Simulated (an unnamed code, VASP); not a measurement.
# MgMoH4 in VASP and in the unnamed code

INCAR

```
PREC     = Accurate       # precision mode
ENCUT    = 600            # plane-wave cutoff, eV
EDIFF    = 1E-6           # SCF threshold, eV
ISMEAR   = 0              # smearing method
SIGMA    = 0.1            # smearing width, eV
LREAL    = F              # projectors in reciprocal space
LASPH    = T              # aspherical terms in the spheres
NELM     = 80             # most SCF steps
ALGO     = Normal         # electronic algorithm
ISIF     = 3              # what is computed and relaxed
LWAVE    = F              # write WAVECAR
LCHARG   = F              # write CHGCAR
GGA      = PE             # functional
IBRION   = 2              # ionic algorithm
NSW      = 90             # ionic steps
EDIFFG   = -0.04          # ionic threshold
```

File KPOINTS:

```
regular mesh
0
Gamma
  4 4 4
```

POSCAR

```
MgMoH4
1.0
    3.8726432800      0.0000000000      0.0000000000
    0.0000000000      3.8726432800      0.0000000000
    0.0000000000      0.0000000000      5.4767446500
Mg H Mo
1 4 1
Direct
    0.5000000000      0.5000000000      0.5000000000
    0.5000000000      0.0000000000      0.2500000000
    0.0000000000      0.5000000000      0.7500000000
    0.5000000000      0.0000000000      0.7500000000
    0.0000000000      0.5000000000      0.2500000000
    0.0000000000      0.0000000000      0.0000000000
```

Input for the unnamed code:

```yaml
crystal:
  lattice:
    - [3.87264328, 0.0, 0.0]
    - [0.0, 3.87264328, 0.0]
    - [0.0, 0.0, 5.47674465]
  atoms:
    - { symbol: Mg, position: [0.5, 0.5, 0.5] }
    - { symbol: H, position: [0.5, 0.0, 0.25] }
    - { symbol: H, position: [0.0, 0.5, 0.75] }
    - { symbol: H, position: [0.5, 0.0, 0.75] }
    - { symbol: H, position: [0.0, 0.5, 0.25] }
    - { symbol: Mo, position: [0.0, 0.0, 0.0] }
basis:
  ecutwfc: 420
kpoints:
  mp_grid: { grid: [4, 4, 4] }
hamiltonian:
  xc: pbe
scf:
  occupations: { method: gaussian, width: 0.1 }
  lower_state_search: "off"
output:
  forces: true
  stress: true
  eigenvalues: true
relax:
  adjacent_minimum: "off"
  f_tol: 0.04
  max_steps: 70
  cell: { stress_tol: 0.4 }
```

Alike in both runs: task relaxation of cell and atoms; functional PBE; k mesh 4 × 4 × 4; occupations gaussian, width 0.1 eV; no spin polarisation.

```csv
,VASP,unnamed code
version,VASP 6.6.1,unnamed code
potentials or method,"VASP PAW PBE potentials, release 64 (Mg, H, Mo_sv)","scalar-relativistic, plane waves, PAW"
plane-wave cutoff (eV),600,420
valence electrons in the cell,20,28
```

```csv
,VASP,unnamed code,unnamed code less VASP
"gap on the k mesh at the Fermi level, each at its own relaxed structure (eV)",none,none,-
relaxed volume (Å³/atom),7.66,7.67,+0.015
relaxed length of the cell vector where the two differ most in proportion (Å),4.590,4.595,+0.0057
```

A gap of «none» marks a metal or a gap that the smearing closes. VASP's potentials hold 20 valence electrons a cell and the unnamed code's 28, so a difference there can come from the potentials and not from the codes.

The k mesh is coarse, so the values compare programs but aren't converged. Noted on VASP's run: the volume moved by over 15 %.

How long it took:

- unnamed code: 14 s of wall time on 1 thread of an Arm Neoverse V2, started by `dft run input.yaml --threads 1 --pin off --max-ram 2048MiB --backend cpu --events-out ev --progress --plain --runs-dir out`.

Each time is that of a single run on a shared host, so it is rough. The unnamed code's time covers its whole relaxation, of 8 steps. The unnamed code was a development build.
